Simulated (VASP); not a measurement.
# Na (Im-3m) in VASP: a series of runs

Runs on Na. Level: LDA. Tasks: relaxation of cell and atoms, single point.

Program: VASP 6.6.1. These are calculated values, not measurements. Logs are shortened: lines on timing, memory, paths and dates and some standing lists are left out, and cuts for length are marked.

**1. The cell of the first run**

The structure is cubic, space group Im-3m (No. 229). The conventional cell has a = 2.534 Å, b = 2.534 Å, c = 2.534 Å, α = 90.00°, β = 90.00°, γ = 90.00°. Na (site symmetry m-3m) has 14 Na at 2.19 to 2.53 Å within 2.9 Å.

**2. Relaxation of cell and atoms, LDA, target pressure 300 GPa, at which the enthalpy is minimised**

Input file INCAR:

```
SYSTEM = Na
PREC = Accurate
ENCUT = 500
EDIFF = 1E-7
ISMEAR = 0
SIGMA = 0.1
LREAL = .False.
LASPH = .True.
NELM = 120
ALGO = Normal
ISIF = 3
LWAVE = .False.
LCHARG = .False.
IBRION = 2
NSW = 70
EDIFFG = -0.004
PSTRESS = 3000.0
GGA_COMPAT = .False.
NELMIN = 4
```

Input file KPOINTS:

```
regular mesh
0
Gamma
  22 22 22
  0 0 0
```

Input file POSCAR:

```
Na
1.0
   -1.2671306111      1.2671306111      1.2671306111
    1.2671306111     -1.2671306111      1.2671306111
    1.2671306111      1.2671306111     -1.2671306111
Na
1
Direct
    0.0000000000      0.0000000000      0.0000000000
```

Potentials or basis: VASP PAW LDA potentials, release 64 (Na_pv).

On the command line:

```sh
> cat potpaw_LDA.64/Na_pv/POTCAR > POTCAR
> mpirun -np 1 vasp_std > vasp.out
```

OUTCAR:

```text
SYSTEM = Na
   PREC = Accurate
   ENCUT = 500
   EDIFF = 1E-7
   ISMEAR = 0
   LREAL = .False.
   LASPH = .True.
   NELM = 120
   ISIF = 3
   IBRION = 2
   NSW = 70
   EDIFFG = -0.004
   PSTRESS = 3000.0
   NELMIN = 4

 ion  position               nearest neighbor table
   1  0.000  0.000  0.000-

  LATTYP: Found a body centered cubic cell.
 ALAT       =     2.5342612222

  Lattice vectors:

 A1 = (  -1.2671306111,   1.2671306111,   1.2671306111)
 A2 = (   1.2671306111,  -1.2671306111,   1.2671306111)
 A3 = (   1.2671306111,   1.2671306111,  -1.2671306111)

Analysis of symmetry for initial positions (statically):
=====================================================================
 Subroutine PRICEL returns:
 Original cell was already a primitive cell.

 Routine SETGRP: Setting up the symmetry group for a
 body centered cubic supercell.

 Subroutine GETGRP returns: Found 48 space group operations
 (whereof 48 operations were pure point group operations)
 out of a pool of 48 trial point group operations.

The static configuration has the point symmetry O_h .

Analysis of symmetry for dynamics (positions and initial velocities):
=====================================================================
 Subroutine PRICEL returns:
 Original cell was already a primitive cell.

 Routine SETGRP: Setting up the symmetry group for a
 body centered cubic supercell.

 Subroutine GETGRP returns: Found 48 space group operations
 (whereof 48 operations were pure point group operations)
 out of a pool of 48 trial point group operations.

The dynamic configuration has the point symmetry O_h .

 Subroutine INISYM returns: Found 48 space group operations
 (whereof 48 operations are pure point group operations),
 and found     1 'primitive' translations

----------------------------------------------------------------------------------------

                                     Primitive cell

  volume of cell :       8.1381

  direct lattice vectors                    reciprocal lattice vectors
    -1.267130611  1.267130611  1.267130611     0.000000000  0.394592314  0.394592314
     1.267130611 -1.267130611  1.267130611     0.394592314  0.000000000  0.394592314
     1.267130611  1.267130611 -1.267130611     0.394592314  0.394592314  0.000000000

  length of vectors
     2.194734598  2.194734598  2.194734598     0.558037802  0.558037802  0.558037802

  position of ions in fractional coordinates (direct lattice)
     0.000000000  0.000000000  0.000000000

  ion indices of the primitive-cell ions
   primitive index   ion index
                 1           1

----------------------------------------------------------------------------------------

 KPOINTS: regular mesh

Automatic generation of k-mesh.
 Grid dimensions read from file:
 generate k-points for:   22   22   22

 Generating k-lattice:

  Cartesian coordinates                     Fractional coordinates (reciprocal lattice)
     0.000000000  0.017936014  0.017936014     0.045454545  0.000000000  0.000000000
     0.017936014  0.000000000  0.017936014     0.000000000  0.045454545  0.000000000
     0.017936014  0.017936014  0.000000000     0.000000000  0.000000000  0.045454545

  Length of vectors
     0.025365355  0.025365355  0.025365355

  Shift w.r.t. Gamma in fractional coordinates (k-lattice)
     0.000000000  0.000000000  0.000000000

 Subroutine IBZKPT returns following result:
 ===========================================

 Found    328 irreducible k-points:

 Following reciprocal coordinates:
            Coordinates               Weight
  0.000000  0.000000  0.000000      1.000000
  0.045455  0.000000  0.000000     12.000000
  0.090909  0.000000  0.000000     12.000000
  0.136364  0.000000  0.000000     12.000000
  0.181818  0.000000  0.000000     12.000000
  0.227273  0.000000  0.000000     12.000000
[... 16 lines left out ...]
  0.090909  0.090909  0.000000     24.000000
  0.136364  0.090909 -0.000000     48.000000
 [... further k-points ...]
   k-points           NKPTS =    328   k-points in BZ     NKDIM =    328   number of bands    NBANDS=      7
   number of dos      NEDOS =    301   number of ions     NIONS =      1
   total plane-waves  NPLWV =   4096
   dimension x,y,z NGX =    16 NGY =   16 NGZ =   16
   dimension x,y,z NGXF=    32 NGYF=   32 NGZF=   32
   ions per type =               1
   NGX,Y,Z   is equivalent  to a cutoff of  12.12, 12.12, 12.12 a.u.
   NGXF,Y,Z  is equivalent  to a cutoff of  24.24, 24.24, 24.24 a.u.
 SYSTEM =  Na
   PREC   = accura    normal or accurate (medium, high low for compatibility)
   ISTART =      0    job   : 0-new  1-cont  2-samecut
   ICHARG =      2    charge: 1-file 2-atom 10-const
   ISPIN  =      1    spin polarized calculation?
   LNONCOLLINEAR =      F non collinear calculations
   LSORBIT =      F    spin-orbit coupling
   LASPH  =      T    aspherical Exc in radial PAW
   ENCUT  =  500.0 eV  36.75 Ry    6.06 a.u.   4.00  4.00  4.00*2*pi/ulx,y,z
   NELM   =    120;   NELMIN=  4; NELMDL= -5     # of ELM steps
   EDIFF  = 0.1E-06   stopping-criterion for ELM
   LREAL  =      F    real-space projection
   EDIFFG = -.4E-02   stopping-criterion for IOM
   NSW    =     70    number of steps for IOM
   IBRION =      2    ionic relax: 0-MD 1-quasi-New 2-CG
   NFREE  =      1    steps in history (QN), initial steepest desc. (CG)
   ISIF   =      3    stress and relaxation
   ISYM   =      2    0-nonsym 1-usesym 2-fastsym
   POTIM  = 0.5000    time-step for ionic-motion
   TEBEG  =    0.0;   TEEND  =   0.0 temperature during run
   PSTRESS= 3000.0 pullay stress
   NELECT =       7.0000    total number of electrons
   NUPDOWN=      -1.0000    fix difference up-down
   EMIN   =  10.00;   EMAX   =-10.00  energy-range for DOS
   EFERMI =   0.00;   METHOD = LEGACY
   ISMEAR =     0;   SIGMA  =   0.10  broadening in eV -4-tet -1-fermi 0-gaus
   EFERMI_NEDOS =   21; number of points for ismear=-14 and -15
   IALGO  =     38    algorithm
   IMIX   =      4    mixing-type and parameters
     AMIX     =   0.40;   BMIX     =  1.00
     AMIX_MAG =   1.60;   BMIX_MAG =  1.00
  volume/ion in A,a.u.               =       8.14        54.92
  Fermi-wavevector in a.u.,A,eV,Ry     =   1.556919  2.942151 32.980495  2.423998
  Thomas-Fermi vector in A             =   2.660645
   LORBIT       =      0    0 simple, 1 ext, 2 COOP (PROOUT), +10 PAW based schemes
   GGA     = CA    functional components
   LHFCALC =     F    Hartree Fock is set to
   AEXX    =    0.0000 exact exchange contribution
   IVDW    =     0    specifies the selected vdW correction
   LEPSILON=     F    determine dielectric tensor
   LRPA    =     F    only Hartree local field effects (RPA)
 conjugate gradient relaxation of ions
 non-spin polarized calculation
 Gauss-broadening in eV      SIGMA  =   0.10
  energy-cutoff  :      500.00
  volume of cell :        8.14
 maximum number of plane-waves:       236
   NGX =  7   NGY =  7   NGZ =  7

--------------------------------------- Ionic step        1  -------------------------------------------

 number of electron       6.9999991 magnetization

 Free energy of the ion-electron system (eV)
  ---------------------------------------------------
  ext. energy  EPLUGINS =         0.00000000
  ---------------------------------------------------
  free energy    TOTEN  =         3.27714930 eV

  energy without entropy =        3.27820007  energy(sigma->0) =        3.27767469

------------------------ aborting loop because EDIFF is reached ----------------------------------------

  FORCE on cell =-STRESS in cart. coord.  units (eV):
  Direction    XX          YY          ZZ          XY          YZ          ZX
  --------------------------------------------------------------------------------------
  -------------------------------------------------------------------------------------
  Total       10.2239656     10.2239656     10.2239656     -0.0000000     -0.0000000      0.0000000
  in kB     2012.8240903   2012.8240903   2012.8240903     -0.0000000     -0.0000000      0.0000000
  external PRESSURE =    -987.1759097 kB  Pullay stress =    3000.0000000 kB
[... 133 lines left out ...]
  enthalpy is  TOTEN    =        18.1485940169 eV   P V=       13.3486087580

--------------------------------------- Ionic step        5  -------------------------------------------

 number of electron       7.0000002 magnetization

 Free energy of the ion-electron system (eV)
  ---------------------------------------------------
  ext. energy  EPLUGINS =         0.00000000
  ---------------------------------------------------
  free energy    TOTEN  =         4.97596909 eV

  energy without entropy =        4.97702397  energy(sigma->0) =        4.97649653

 E-fermi :  14.2690     XC(G=0): -13.8827

 val. band max:       14.2607279977   @ k =  -0.4091   0.4545   0.0455
 cond. band min:      14.3176974045   @ k =  -0.3182   0.3182   0.3182
 fundamental gap:      0.0569694068
 Fermi energy:        14.2690257145

 k-point     1 :       0.0000    0.0000    0.0000
  band No.  band energies     occupation
      1     -14.1557      2.00000
      2     -14.1557      2.00000
      3     -14.1557      2.00000
      4       5.5828      2.00000
      5      38.9853      0.00000
      6      38.9853      0.00000
      7      40.5451      0.00000
[... 221 lines left out ...]
 k-point    24 :       0.1364    0.0909   -0.0000
  band No.  band energies     occupation
      1     -15.4607      2.00000
      2     -14.4185      2.00000
      3     -14.2531      2.00000
      4       7.9574      2.00000
      5      29.3907      0.00000
      6      31.8281      0.00000
      7      39.1437      0.00000

 [... further k-points ...]

------------------------ aborting loop because EDIFF is reached ----------------------------------------

  FORCE on cell =-STRESS in cart. coord.  units (eV):
  Direction    XX          YY          ZZ          XY          YZ          ZX
  --------------------------------------------------------------------------------------
  -------------------------------------------------------------------------------------
  Total       13.1678189     13.1678189     13.1678189      0.0000000     -0.0000000     -0.0000000
  in kB     2999.6506385   2999.6506385   2999.6506385      0.0000000     -0.0000000     -0.0000000
  external PRESSURE =      -0.3493615 kB  Pullay stress =    3000.0000000 kB
[... 16 lines left out ...]
  FREE ENERGIE OF THE ION-ELECTRON SYSTEM (eV)
  ---------------------------------------------------
  free  energy   TOTEN  =         4.9759690858 eV

  energy  without entropy=        4.9770239664  energy(sigma->0) =        4.97649653

  enthalpy is  TOTEN    =        18.1453215839 eV   P V=       13.1693524980

 reached required accuracy - stopping structural energy minimisation
```

It used 26 s of CPU time on 1 thread of Intel Xeon 8481C, with other jobs on the host.

What came out:

```yaml
Free_energy: 4.9760 eV
Relaxed_volume: 7.03 Å³/atom
Relaxed_cell: a = 2.091 Å, b = 2.091 Å, c = 2.091 Å, α = 109.47°, β = 109.47°, γ = 109.47°
Space_group_after_relaxing_to_0.1_Å: Im-3m (No. 229)
Energy_change_on_relaxing_the_run_minimises_the_enthalpy: +1698.8 meV/atom
Ionic_steps: 5
Pressure_after_relaxing: 300.0 GPa
Band_gap_on_the_k_mesh: zero (an odd number of electrons rules out a gap without spin polarisation)
```

Step by step:
| step | energy change (eV) | largest force (eV/Å) | pressure (GPa) | volume (Å³) |
| --- | --- | --- | --- | --- |
| 1 | 0.0000 | 0.0000 | 201.28 | 8.14 |
| 2 | 18.1628 | 0.0000 | 1675.93 | 3.55 |
| 3 | 1.0892 | 0.0000 | 262.96 | 7.38 |
| 4 | 1.5228 | 0.0000 | 289.19 | 7.13 |
| 5 | 1.6988 | 0.0000 | 299.97 | 7.03 |

Final structure:
```
CELL_PARAMETERS angstrom
-1.20697 1.20697 1.20697
1.20697 -1.20697 1.20697
1.20697 1.20697 -1.20697
ATOMIC_POSITIONS crystal
Na 0.00000 0.00000 0.00000
```

Levels at points of the mesh, in eV from the Fermi level:
```csv
k point,band 1,band 2,band 3,band 4,band 5,band 6,band 7
"(0.00, 0.00, 0.00)",-28.42,-28.42,-28.42,-8.69,24.72,24.72,26.28
"(0.50, 0.00, 0.00)",-31.95,-29.27,-28.52,1.44,2.31,14.38,22.60
"(0.50, 0.50, 0.50)",-30.43,-30.43,-30.43,3.56,3.56,14.96,14.96
```

Caveat: the cell is relaxed towards a set pressure, so the run minimises the enthalpy, not the energy; atoms lie so close that the PAW spheres overlap strongly, which falsifies energies and pressures.

**3. Relaxation of cell and atoms, LDA, target pressure 48 GPa, at which the enthalpy is minimised**

This run uses another cell than the first one, of 13.35 Å³/atom.

Input file INCAR:

```
  ALGO = Normal
  EDIFF = 1E-7
  EDIFFG = -0.004
  ENCUT = 500
  GGA_COMPAT = F
  IBRION = 2
  ISIF = 3
  ISMEAR = 0
  LASPH = T
  LCHARG = F
  LREAL = F
  LWAVE = F
  NELM = 120
  NELMIN = 4
  NSW = 70
  PREC = Accurate
  PSTRESS = 480.0
  SIGMA = 0.1
```

Input file KPOINTS:

```
k-points
0
Gamma
  22 22 22
```

Input file POSCAR:

```
Na
1.0
   -1.4942420011      1.4942420011      1.4942420011
    1.4942420011     -1.4942420011      1.4942420011
    1.4942420011      1.4942420011     -1.4942420011
Na
1
Direct
    0.0000000000      0.0000000000      0.0000000000
```

Potentials or basis: VASP PAW LDA potentials, release 64 (Na_pv).

On the command line:

```sh
> cat potpaw_LDA.64/Na_pv/POTCAR > POTCAR
> mpirun -np 1 vasp_std > vasp.out
```

OUTCAR:

```text
EDIFF = 1E-7
   EDIFFG = -0.004
   ENCUT = 500
   IBRION = 2
   ISIF = 3
   ISMEAR = 0
   LASPH = T
   LREAL = F
   NELM = 120
   NELMIN = 4
   NSW = 70
   PREC = Accurate
   PSTRESS = 480.0

 ion  position               nearest neighbor table
   1  0.000  0.000  0.000-

  LATTYP: Found a body centered cubic cell.
 ALAT       =     2.9884840022

  Lattice vectors:

 A1 = (  -1.4942420011,   1.4942420011,   1.4942420011)
 A2 = (   1.4942420011,  -1.4942420011,   1.4942420011)
 A3 = (   1.4942420011,   1.4942420011,  -1.4942420011)

Analysis of symmetry for initial positions (statically):
=====================================================================
 Subroutine PRICEL returns:
 Original cell was already a primitive cell.

 Routine SETGRP: Setting up the symmetry group for a
 body centered cubic supercell.

 Subroutine GETGRP returns: Found 48 space group operations
 (whereof 48 operations were pure point group operations)
 out of a pool of 48 trial point group operations.

The static configuration has the point symmetry O_h .

Analysis of symmetry for dynamics (positions and initial velocities):
=====================================================================
 Subroutine PRICEL returns:
 Original cell was already a primitive cell.

 Routine SETGRP: Setting up the symmetry group for a
 body centered cubic supercell.

 Subroutine GETGRP returns: Found 48 space group operations
 (whereof 48 operations were pure point group operations)
 out of a pool of 48 trial point group operations.

The dynamic configuration has the point symmetry O_h .

 Subroutine INISYM returns: Found 48 space group operations
 (whereof 48 operations are pure point group operations),
 and found     1 'primitive' translations

----------------------------------------------------------------------------------------
[... 120 lines left out ...]
   LEPSILON=     F    determine dielectric tensor
   LRPA    =     F    only Hartree local field effects (RPA)
 conjugate gradient relaxation of ions
 non-spin polarized calculation
 Gauss-broadening in eV      SIGMA  =   0.10
  energy-cutoff  :      500.00
  volume of cell :       13.35
 maximum number of plane-waves:       370
   NGX =  9   NGY =  9   NGZ =  9

--------------------------------------- Ionic step        1  -------------------------------------------

 number of electron       6.9999993 magnetization

 Free energy of the ion-electron system (eV)
  ---------------------------------------------------
  ext. energy  EPLUGINS =         0.00000000
  ---------------------------------------------------
  free energy    TOTEN  =        -0.05177629 eV

  energy without entropy =       -0.05051309  energy(sigma->0) =       -0.05114469

------------------------ aborting loop because EDIFF is reached ----------------------------------------

  FORCE on cell =-STRESS in cart. coord.  units (eV):
  Direction    XX          YY          ZZ          XY          YZ          ZX
  --------------------------------------------------------------------------------------
  -------------------------------------------------------------------------------------
  Total        4.0150870      4.0150870      4.0150870     -0.0000000      0.0000000     -0.0000000
  in kB      482.0396166    482.0396166    482.0396166     -0.0000000      0.0000000     -0.0000000
  external PRESSURE =       2.0396166 kB  Pullay stress =     480.0000000 kB
[... 61 lines left out ...]
--------------------------------------- Ionic step        3  -------------------------------------------

 number of electron       6.9999994 magnetization

 Free energy of the ion-electron system (eV)
  ---------------------------------------------------
  ext. energy  EPLUGINS =         0.00000000
  ---------------------------------------------------
  free energy    TOTEN  =        -0.05723768 eV

  energy without entropy =       -0.05597378  energy(sigma->0) =       -0.05660573

 E-fermi :   5.5854     XC(G=0): -10.4331

 val. band max:        5.5741570022   @ k =  -0.3636   0.4091   0.1818
 cond. band min:       5.6035085948   @ k =   0.3182   0.1818   0.0000
 fundamental gap:      0.0293515926
 Fermi energy:         5.5853553539

 k-point     1 :       0.0000    0.0000    0.0000
  band No.  band energies     occupation
      1     -19.8103      2.00000
      2     -19.8103      2.00000
      3     -19.8103      2.00000
      4      -0.6757      2.00000
      5      24.9699      0.00000
      6      24.9699      0.00000
      7      24.9699      0.00000
[... 221 lines left out ...]
 k-point    24 :       0.1364    0.0909   -0.0000
  band No.  band energies     occupation
      1     -20.1011      2.00000
      2     -19.8749      2.00000
      3     -19.8322      2.00000
      4       0.7777      2.00000
      5      18.2331      0.00000
      6      19.9591      0.00000
      7      24.5816      0.00000

 [... further k-points ...]

------------------------ aborting loop because EDIFF is reached ----------------------------------------

  FORCE on cell =-STRESS in cart. coord.  units (eV):
  Direction    XX          YY          ZZ          XY          YZ          ZX
  --------------------------------------------------------------------------------------
  -------------------------------------------------------------------------------------
  Total        4.0050629      4.0050629      4.0050629      0.0000000      0.0000000      0.0000000
  in kB      480.1814970    480.1814970    480.1814970      0.0000000      0.0000000      0.0000000
  external PRESSURE =       0.1814970 kB  Pullay stress =     480.0000000 kB
[... 20 lines left out ...]
  energy  without entropy=       -0.0559737785  energy(sigma->0) =       -0.05660573

  enthalpy is  TOTEN    =         3.9463114501 eV   P V=        4.0035491262

 reached required accuracy - stopping structural energy minimisation
```

It took 31 s on 1 thread of Intel Xeon 8481C, shared host; peak memory 0.13 GiB.

Results:

```
Free energy                                                : -0.0572 eV
Relaxed volume                                             : 13.36 Å³/atom
Relaxed cell                                               : a = 2.589 Å, b = 2.589 Å, c = 2.589 Å, α = 109.47°, β = 109.47°, γ = 109.47°
Space group after relaxing (to 0.1 Å)                      : Im-3m (No. 229)
Energy change on relaxing (the run minimises the enthalpy) : -5.5 meV/atom
Ionic steps                                                : 3
Pressure after relaxing                                    : 48.0 GPa
Band gap on the k mesh                                     : zero (an odd number of electrons rules out a gap without spin polarisation)
```

Step by step:
```tsv
step	energy change (eV)	largest force (eV/Å)	pressure (GPa)	volume (Å³)
1	0.0000	0.0000	48.20	13.35
2	-0.0098	0.0000	47.77	13.38
3	-0.0055	0.0000	48.02	13.36
```

Final structure:
```cif
data_structure
_symmetry_space_group_name_H-M 'P 1'
_symmetry_Int_Tables_number 1
_cell_length_a 2.5893
_cell_length_b 2.5893
_cell_length_c 2.5893
_cell_angle_alpha 109.471
_cell_angle_beta 109.471
_cell_angle_gamma 109.471
_cell_volume 13.36
loop_
_atom_site_label
_atom_site_type_symbol
_atom_site_fract_x
_atom_site_fract_y
_atom_site_fract_z
_atom_site_occupancy
Na1 Na 0.00000 0.00000 0.00000 1
```

Caveat: the cell is relaxed towards a set pressure, so the run minimises the enthalpy, not the energy.

(Part 1 of 3 ends here.)

The gap in the log of VASP goes by the Fermi energy; the results here count the filled bands.